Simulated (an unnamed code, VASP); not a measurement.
# One calculation of TePtS, two programs

File POSCAR:

```
TePtS
1.0
    3.7733890957      0.0000000000      0.0000000000
   -1.8866945479      3.2678508152      0.0000000000
    0.0000000000      0.0000000000     30.1057745008
Pt S Te
1 1 1
Direct
    0.0000000000      0.0000000000      0.3015163018
    0.3333333333      0.6666666667      0.3415035443
    0.6666666667      0.3333333333      0.2538180678
```

The input INCAR.step1:

```
PREC     = Accurate       # precision mode
ENCUT    = 520            # plane-wave cutoff, eV
ISMEAR   = 0              # smearing method
SIGMA    = 0.01           # smearing width, eV
LREAL    = False          # projectors in reciprocal space
LASPH    = True           # aspherical terms in the spheres
NELM     = 100            # most SCF steps
LDIPOL   = True         
IDIPOL   = 3            
DIPOL    = 0.5 0.5 0.299
NBANDS   = 18             # bands
GGA      = PE             # functional
ALGO     = Normal         # electronic algorithm
EDIFF    = 1E-4           # SCF threshold, eV
LWAVE    = True           # write WAVECAR
LCHARG   = False          # write CHGCAR
```

The input INCAR.step2:

```
PREC     = Accurate       # precision mode
ENCUT    = 520            # plane-wave cutoff, eV
EDIFF    = 1E-6           # SCF threshold, eV
ISMEAR   = 0              # smearing method
SIGMA    = 0.01           # smearing width, eV
LREAL    = False          # projectors in reciprocal space
LASPH    = True           # aspherical terms in the spheres
NELM     = 100            # most SCF steps
ALGO     = Normal         # electronic algorithm
ISIF     = 2              # what is computed and relaxed
LWAVE    = False          # write WAVECAR
LCHARG   = True           # write CHGCAR
LDIPOL   = True         
IDIPOL   = 3            
DIPOL    = 0.5 0.5 0.299
METAGGA  = R2SCAN         # meta-GGA
LMIXTAU  = True         
LELF     = True           # ELF
LVHAR    = True         
LVACPOTAV= True         
NBANDS   = 18             # bands
ISTART   = 1
```

KPOINTS

```
regular mesh
0
Gamma
  12 12 1
```

Input for the unnamed code:

```yaml
crystal:
  lattice:
    - [3.7733890957, 0.0, 0.0]
    - [-1.8866945479, 3.2678508152, 0.0]
    - [0.0, 0.0, 30.1057745008]
  atoms:
    - { symbol: Pt, position: [0.0, 0.0, 0.3015163018] }
    - { symbol: S, position: [0.3333333333, 0.6666666667, 0.3415035443] }
    - { symbol: Te, position: [0.6666666667, 0.3333333333, 0.2538180678] }
  periodic: [true, true, false]
kpoints:
  mp_grid: { grid: [12, 12, 1] }
  band_path:
    path:
      - [0.0, 0.0, 0.0]
      - [0.5, 0.0, 0.0]
      - [0.3333333333, 0.3333333333, 0.0]
      - [-0.125, 0.25, 0.0]
      - [0.2, 0.0, 0.0]
    npoints: 1
hamiltonian:
  xc: r2scan
scf:
  occupations: { method: fixed }
  n_extra_bands: 4
output:
  forces: true
  stress: true
  eigenvalues: true
  write_density: true
  write_potential: true
  elf: true
  volumetric_format: npy
```

Alike in both runs: task single point; functional r2SCAN; k mesh 12 × 12 × 1; no spin polarisation.

|  | VASP | unnamed code |
| --- | --- | --- |
| version | VASP 6.6.1 | unnamed code |
| potentials or method | VASP PAW PBE potentials, release 64 (Pt, S, Te) | plane waves, PAW |
| plane-wave cutoff (eV) | 520 | 500 |
| occupations | gaussian, width 0.01 eV | fixed |
| valence electrons in the cell | 22 | 40 |

|  | VASP | unnamed code | unnamed code less VASP |
| --- | --- | --- | --- |
| gap on the k mesh at the Fermi level (eV) | 1.10 | 1.09 | -0.005 |
| rms of the force components (eV/Å) | 0.009 | 0.002 | -0.0070 |

VASP's potentials were made for PBE, not for r2SCAN. Atom by atom the forces differ by 0.008 eV/Å (rms over components). VASP's potentials hold 22 valence electrons a cell and the unnamed code's 40, so a difference there can come from the potentials and not from the codes. The unnamed code's warnings: xc potential rough in thin density.

Spin-orbit coupling is off throughout.

Time and hardware:

|  | unnamed code | VASP |
| --- | --- | --- |
| wall time | 8.8 s | not given |
| run on | 4 threads | 1 core |
| processor | Intel Xeon Platinum 8581C (Emerald Rapids) | Intel Xeon 6975P-C |
| launch command | `dft run input.yaml --threads 4 --pin off --max-ram 5529MiB --backend cpu --events-out ev --progress --plain --runs-dir out` | `mpirun -np 1 vasp_std > vasp.out` |

Each time is that of a single run on a host shared with other jobs, which can slow it. A run may also have computed things that aren't shown. The unnamed code was a development build. These times show the scale of the cost.
